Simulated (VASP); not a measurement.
# Cs2AgBiBr6 (Fm-3m) in VASP: settings compared, part 2 of 2

VASP 6.6.1.

### Step 3. Single point, PBE

This run uses another cell than the first one, of 37.86 Å³/atom.

The input, INCAR:

```
SYSTEM = Cs2AgBiBr6
ALGO = Normal
EDIFF = 1E-6
ENCUT = 520
GGA = PE
ISIF = 2
ISMEAR = -1
LASPH = .True.
LCHARG = .True.
LELF = .True.
LREAL = .False.
LVHAR = .True.
LWAVE = .False.
NBANDS = 54
NELM = 80
PREC = Accurate
SIGMA = 0.02
```

The input, KPOINTS:

```
k-points
0
Gamma
  4 4 4
  0 0 0
```

The input, POSCAR:

```
Cs2AgBiBr6
1.0
    0.0000000000      5.7420098787      5.7420098787
    5.7420098787      0.0000000000      5.7420098787
    5.7420098787      5.7420098787      0.0000000000
Cs Ag Bi Br
2 1 1 6
Direct
    0.2500000000      0.2500000000      0.2500000000
    0.7500000000      0.7500000000      0.7500000000
    0.5000000000      0.5000000000      0.5000000000
    0.0000000000      0.0000000000      0.0000000000
    0.2513065215      0.7486934785      0.2513065215
    0.2513065215      0.7486934785      0.7486934785
    0.7486934785      0.2513065215      0.7486934785
    0.7486934785      0.2513065215      0.2513065215
    0.2513065215      0.2513065215      0.7486934785
    0.7486934785      0.7486934785      0.2513065215
```

Potentials or basis: VASP PAW PBE potentials, release 64 (Cs_sv, Ag, Bi_d, Br).

On the command line:

```
$ cat potpaw_PBE.64/Cs_sv/POTCAR potpaw_PBE.64/Ag/POTCAR potpaw_PBE.64/Bi_d/POTCAR potpaw_PBE.64/Br/POTCAR > POTCAR
$ mpirun -np 1 vasp_std > vasp.out
```

OUTCAR:

```text
SYSTEM = Cs2AgBiBr6
   EDIFF = 1E-6
   ENCUT = 520
   GGA = PE
   ISIF = 2
   ISMEAR = -1
   LASPH = .True.
   LREAL = .False.
   NELM = 80
   PREC = Accurate

 ion  position               nearest neighbor table
   1  0.250  0.250  0.250-
   2  0.750  0.750  0.750-
   3  0.500  0.500  0.500-   5 2.86   6 2.86   7 2.86   8 2.86   9 2.86  10 2.86
   4  0.000  0.000  0.000-   5 2.89   6 2.89   7 2.89   8 2.89   9 2.89  10 2.89
   5  0.251  0.749  0.251-   3 2.86   4 2.89
   6  0.251  0.749  0.749-   3 2.86   4 2.89
   7  0.749  0.251  0.749-   3 2.86   4 2.89
   8  0.749  0.251  0.251-   3 2.86   4 2.89
   9  0.251  0.251  0.749-   3 2.86   4 2.89
  10  0.749  0.749  0.251-   3 2.86   4 2.89

  LATTYP: Found a face centered cubic cell.
 ALAT       =    11.4840197574

  Lattice vectors:

 A1 = (   0.0000000000,   5.7420098787,   5.7420098787)
 A2 = (   5.7420098787,   0.0000000000,   5.7420098787)
 A3 = (   5.7420098787,   5.7420098787,   0.0000000000)

Analysis of symmetry for initial positions (statically):
=====================================================================
 Subroutine PRICEL returns:
 Original cell was already a primitive cell.

 Routine SETGRP: Setting up the symmetry group for a
 face centered cubic supercell.

 Subroutine GETGRP returns: Found 48 space group operations
 (whereof 48 operations were pure point group operations)
 out of a pool of 48 trial point group operations.

The static configuration has the point symmetry O_h .

Analysis of symmetry for dynamics (positions and initial velocities):
=====================================================================
 Subroutine PRICEL returns:
 Original cell was already a primitive cell.

 Routine SETGRP: Setting up the symmetry group for a
 face centered cubic supercell.

 Subroutine GETGRP returns: Found 48 space group operations
 (whereof 48 operations were pure point group operations)
 out of a pool of 48 trial point group operations.

The dynamic configuration has the point symmetry O_h .

 Subroutine INISYM returns: Found 48 space group operations
 (whereof 48 operations are pure point group operations),
 and found     1 'primitive' translations

----------------------------------------------------------------------------------------

                                     Primitive cell

  volume of cell :     378.6359

  direct lattice vectors                    reciprocal lattice vectors
     0.000000000  5.742009879  5.742009879    -0.087077523  0.087077523  0.087077523
     5.742009879  0.000000000  5.742009879     0.087077523 -0.087077523  0.087077523
     5.742009879  5.742009879  0.000000000     0.087077523  0.087077523 -0.087077523

  length of vectors
     8.120428246  8.120428246  8.120428246     0.150822695  0.150822695  0.150822695

  position of ions in fractional coordinates (direct lattice)
     0.250000000  0.250000000  0.250000000
     0.750000000  0.750000000  0.750000000
     0.500000000  0.500000000  0.500000000
     0.000000000  0.000000000  0.000000000
     0.251306521  0.748693479  0.251306521
[... 48 lines left out ...]
  0.250000  0.000000  0.000000      8.000000
  0.500000  0.000000  0.000000      4.000000
  0.250000  0.250000  0.000000      6.000000
  0.500000  0.250000  0.000000     24.000000
 -0.250000  0.250000  0.000000     12.000000
  0.500000  0.500000  0.000000      3.000000
 -0.250000  0.500000  0.250000      6.000000
   k-points           NKPTS =      8   k-points in BZ     NKDIM =      8   number of bands    NBANDS=     54
   number of dos      NEDOS =    301   number of ions     NIONS =     10
   total plane-waves  NPLWV = 216000
   dimension x,y,z NGX =    60 NGY =   60 NGZ =   60
   dimension x,y,z NGXF=   120 NGYF=  120 NGZF=  120
   ions per type =               2   1   1   6
   NGX,Y,Z   is equivalent  to a cutoff of  12.28, 12.28, 12.28 a.u.
   NGXF,Y,Z  is equivalent  to a cutoff of  24.57, 24.57, 24.57 a.u.
 SYSTEM =  Cs2AgBiBr6
   PREC   = accura    normal or accurate (medium, high low for compatibility)
   ISTART =      0    job   : 0-new  1-cont  2-samecut
   ICHARG =      2    charge: 1-file 2-atom 10-const
   ISPIN  =      1    spin polarized calculation?
   LNONCOLLINEAR =      F non collinear calculations
   LSORBIT =      F    spin-orbit coupling
   LASPH  =      T    aspherical Exc in radial PAW
   ENCUT  =  520.0 eV  38.22 Ry    6.18 a.u.  15.10 15.10 15.10*2*pi/ulx,y,z
   NELM   =     80;   NELMIN=  2; NELMDL= -5     # of ELM steps
   EDIFF  = 0.1E-05   stopping-criterion for ELM
   LREAL  =      F    real-space projection
   EDIFFG = 0.1E-04   stopping-criterion for IOM
   NSW    =      0    number of steps for IOM
   IBRION =     -1    ionic relax: 0-MD 1-quasi-New 2-CG
   NFREE  =      0    steps in history (QN), initial steepest desc. (CG)
   ISIF   =      2    stress and relaxation
   ISYM   =      2    0-nonsym 1-usesym 2-fastsym
   POTIM  = 0.5000    time-step for ionic-motion
   TEBEG  =    0.0;   TEEND  =   0.0 temperature during run
   PSTRESS=    0.0 pullay stress
   NELECT =      86.0000    total number of electrons
   NUPDOWN=      -1.0000    fix difference up-down
   EMIN   =  10.00;   EMAX   =-10.00  energy-range for DOS
   EFERMI =   0.00;   METHOD = LEGACY
   ISMEAR =    -1;   SIGMA  =   0.02  broadening in eV -4-tet -1-fermi 0-gaus
   EFERMI_NEDOS =   21; number of points for ismear=-14 and -15
   IALGO  =     38    algorithm
   IMIX   =      4    mixing-type and parameters
     AMIX     =   0.40;   BMIX     =  1.00
     AMIX_MAG =   1.60;   BMIX_MAG =  1.00
  volume/ion in A,a.u.               =      37.86       255.52
  Fermi-wavevector in a.u.,A,eV,Ry     =   0.998850  1.887553 13.574557  0.997702
  Thomas-Fermi vector in A             =   2.131101
   LORBIT       =      0    0 simple, 1 ext, 2 COOP (PROOUT), +10 PAW based schemes
   GGA     = PE    functional components
   LHFCALC =     F    Hartree Fock is set to
   AEXX    =    0.0000 exact exchange contribution
   IVDW    =     0    specifies the selected vdW correction
   LEPSILON=     F    determine dielectric tensor
   LRPA    =     F    only Hartree local field effects (RPA)
 non-spin polarized calculation
  energy-cutoff  :      520.00
  volume of cell :      378.64
 maximum number of plane-waves:     10204
   NGX = 31   NGY = 31   NGZ = 31

 number of electron      85.9999991 magnetization

 Free energy of the ion-electron system (eV)
  ---------------------------------------------------
  ext. energy  EPLUGINS =         0.00000000
  ---------------------------------------------------
  free energy    TOTEN  =       -29.61640081 eV

  energy without entropy =      -29.61640081  energy(sigma->0) =      -29.61640081

 E-fermi :   1.1963     XC(G=0):  -7.8757

 val. band max:        0.7596589267   @ k =   0.5000   0.5000   0.0000
 cond. band min:       2.0906615876   @ k =   0.5000   0.0000   0.0000
 fundamental gap:      1.3310026609
 Fermi energy:         1.1963183869

 k-point     1 :       0.0000    0.0000    0.0000
  band No.  band energies     occupation
      1     -22.2510      2.00000
      2     -22.2510      2.00000
      3     -22.2281      2.00000
      4     -22.2281      2.00000
      5     -22.2281      2.00000
      6     -19.8696      2.00000
[... 445 lines left out ...]
     53       6.9495      0.00000
     54       7.2861      0.00000

------------------------ aborting loop because EDIFF is reached ----------------------------------------

  FORCE on cell =-STRESS in cart. coord.  units (eV):
  Direction    XX          YY          ZZ          XY          YZ          ZX
  --------------------------------------------------------------------------------------
  -------------------------------------------------------------------------------------
  Total       -0.0907857     -0.0907857     -0.0907857      0.0000000     -0.0000000      0.0000000
  in kB       -0.3841547     -0.3841547     -0.3841547      0.0000000     -0.0000000      0.0000000
  external PRESSURE =      -0.3841547 kB  Pullay stress =       0.0000000 kB

 VOLUME and BASIS-vectors are now :
 -----------------------------------------------------------------------------
  energy-cutoff  :      520.00
  volume of cell :      378.64
      direct lattice vectors                 reciprocal lattice vectors
     0.000000000  5.742009879  5.742009879    -0.087077523  0.087077523  0.087077523
     5.742009879  0.000000000  5.742009879     0.087077523 -0.087077523  0.087077523
     5.742009879  5.742009879  0.000000000     0.087077523  0.087077523 -0.087077523

 POSITION                                       TOTAL-FORCE (eV/Angst)
 -----------------------------------------------------------------------------------
      2.87100      2.87100      2.87100        -0.000000     -0.000000      0.000000
      8.61301      8.61301      8.61301         0.000000      0.000000     -0.000000
      5.74201      5.74201      5.74201         0.000000     -0.000000      0.000000
      0.00000      0.00000      0.00000         0.000000     -0.000000     -0.000000
      5.74201      2.88601      5.74201         0.000000      0.002522      0.000000
      8.59801      5.74201      5.74201        -0.002522     -0.000000      0.000000
      5.74201      8.59801      5.74201         0.000000     -0.002522      0.000000
      2.88601      5.74201      5.74201         0.002522     -0.000000      0.000000
      5.74201      5.74201      2.88601         0.000000     -0.000000      0.002522
      5.74201      5.74201      8.59801         0.000000     -0.000000     -0.002522
 -----------------------------------------------------------------------------------
    total drift:                                0.000000     -0.000000      0.000000

  FREE ENERGIE OF THE ION-ELECTRON SYSTEM (eV)
  ---------------------------------------------------
  free  energy   TOTEN  =       -29.6164008140 eV

  energy  without entropy=      -29.6164008140  energy(sigma->0) =      -29.61640081
```

Wall time 1.9 min (1 thread of AMD EPYC 9R45 (Zen 5), shared host); peak memory 0.57 GiB.

What came out:

```
Free energy            : -29.6164 eV
Pressure               : 0.0 GPa
Band gap on the k mesh : 1.33 eV (least direct gap 2.38 eV)
```

Forces in eV/Å, atoms in the order of the input:
```
Cs   0.000  0.000  0.000
Cs   0.000  0.000  0.000
Ag   0.000  0.000  0.000
Bi   0.000  0.000  0.000
Br   0.000  0.003  0.000
Br  -0.003  0.000  0.000
Br   0.000 -0.003  0.000
Br   0.003  0.000  0.000
Br   0.000  0.000  0.003
Br   0.000  0.000 -0.003
```

Levels at points of the mesh, in eV from the valence-band top:
| k point | band 39 | band 40 | band 41 | band 42 | band 43 | band 44 | band 45 | band 46 | band 47 | band 48 |
| --- | --- | --- | --- | --- | --- | --- | --- | --- | --- | --- |
| (0.00, 0.00, 0.00) | -0.98 | -0.98 | -0.98 | -0.55 | -0.55 | 2.34 | 2.34 | 2.34 | 3.71 | 4.82 |
| (0.50, 0.00, 0.00) | -1.26 | -1.25 | -1.25 | -1.05 | -1.05 | 1.33 | 3.54 | 3.54 | 5.05 | 5.22 |
| (0.50, 0.50, 0.00) | -1.32 | -1.32 | -0.99 | -0.56 | 0.00 | 2.77 | 2.77 | 3.08 | 4.28 | 5.35 |

Caveat: spin-orbit coupling is left out, which moves the levels of the heavy elements. A k mesh can miss the band edges.

### Step 4. Single point, r2SCAN

The input, POSCAR:

```
Cs2AgBiBr6
1.0
    0.0000000000      5.6728027236      5.6728027236
    5.6728027236      0.0000000000      5.6728027236
    5.6728027236      5.6728027236      0.0000000000
Cs Ag Bi Br
2 1 1 6
Direct
    0.2500000000      0.2500000000      0.2500000000
    0.7500000000      0.7500000000      0.7500000000
    0.5000000000      0.5000000000      0.5000000000
    0.0000000000      0.0000000000      0.0000000000
    0.2518243529      0.7481756471      0.2518243529
    0.2518243529      0.7481756471      0.7481756471
    0.7481756471      0.2518243529      0.7481756471
    0.7481756471      0.2518243529      0.2518243529
    0.2518243529      0.2518243529      0.7481756471
    0.7481756471      0.7481756471      0.2518243529
```

The input, INCAR.step1:

```
SYSTEM = Cs2AgBiBr6
PREC = Accurate ; ENCUT = 520
ISMEAR = 0 ; SIGMA = 0.01
LREAL = .False. ; LASPH = .True.
NELM = 100 ; NBANDS = 54
GGA = PE ; ALGO = Normal
EDIFF = 1E-4 ; LWAVE = .True.
LCHARG = .False.
```

The input, INCAR.step2:

```
SYSTEM = Cs2AgBiBr6
PREC = Accurate ; ENCUT = 520
EDIFF = 1E-7 ; ISMEAR = 0
SIGMA = 0.01 ; LREAL = .False.
LASPH = .True. ; NELM = 100
ALGO = Normal ; ISIF = 2
LWAVE = .False. ; LCHARG = .False.
METAGGA = R2SCAN ; LMIXTAU = .True.
NBANDS = 54 ; ISTART = 1
```

The input, KPOINTS:

```
regular mesh
0
Gamma
  4 4 4
  0 0 0
```

On the command line:

```
$ cat potpaw_PBE.64/Cs_sv/POTCAR potpaw_PBE.64/Ag/POTCAR potpaw_PBE.64/Bi_d/POTCAR potpaw_PBE.64/Br/POTCAR > POTCAR
$ cp INCAR.step1 INCAR
$ mpirun -np 1 vasp_std > vasp.out
$ cp INCAR.step2 INCAR
$ mpirun -np 1 vasp_std > vasp.out
```

Run time: 7.8 min. Hardware: 1 thread of AMD EPYC 9R45 (Zen 5), shared host; peak memory 0.63 GiB.

Results (log left out):

| Property | Result |
| --- | --- |
| Free energy | -222.5262 eV |
| Pressure | 0.0 GPa |
| Largest force | 0.008 eV/Å |
| Band gap on the k mesh | 1.66 eV (least direct gap 2.79 eV) |

Forces on the atoms (eV/Å):
```
Cs   0.000  0.000  0.000
Cs   0.000  0.000  0.000
Ag   0.000  0.000  0.000
Bi   0.000  0.000  0.000
Br   0.000  0.008  0.000
Br  -0.008  0.000  0.000
Br   0.000 -0.008  0.000
Br   0.008  0.000  0.000
Br   0.000  0.000  0.008
Br   0.000  0.000 -0.008
```

Levels at points of the mesh, in eV from the valence-band top:
```tsv
k point	band 39	band 40	band 41	band 42	band 43	band 44	band 45	band 46	band 47	band 48
(0.00, 0.00, 0.00)	-1.24	-1.24	-1.24	-0.65	-0.65	2.64	2.64	2.64	4.21	5.03
(0.50, 0.00, 0.00)	-1.54	-1.54	-1.40	-1.24	-1.24	1.66	3.89	3.89	5.54	5.68
(0.50, 0.50, 0.00)	-1.55	-1.55	-1.26	-0.65	0.00	3.08	3.08	3.41	4.92	5.80
```

Caveat: the PAW data sets were made with another functional, which shifts forces and pressure a little; spin-orbit coupling is left out, which moves the levels of the heavy elements.

### Step 5. Summary

| level | cell | smearing | gap on the mesh (eV) | pressure (GPa) | largest force (eV/Å) |
| --- | --- | --- | --- | --- | --- |
| PBE | a = 8.023 Å, angles 60.0°, 10 atoms, atomic positions A | fermi-dirac 0.02 eV | 1.28 | 0.8 | 0.06 |
| PBE | a = 8.120 Å, angles 60.0°, 10 atoms, atomic positions B | fermi-dirac 0.02 eV | 1.33 | 0.0 | - |
| r2SCAN | a = 8.023 Å, angles 60.0°, 10 atoms, atomic positions A | gaussian 0.01 eV | 1.66 | 0.0 | 0.01 |

Alike in all rows: task single point; potentials or basis VASP PAW PBE potentials, release 64 (Cs_sv, Ag, Bi_d, Br); no spin polarisation; k mesh 4 × 4 × 4; cutoff (eV) 520.

Caveats: spin-orbit coupling is left out, which moves the levels of the heavy elements; the PAW data sets were made with another functional, which shifts forces and pressure a little (at least some runs).

Absolute energies hang on the potentials; compare differences alone.
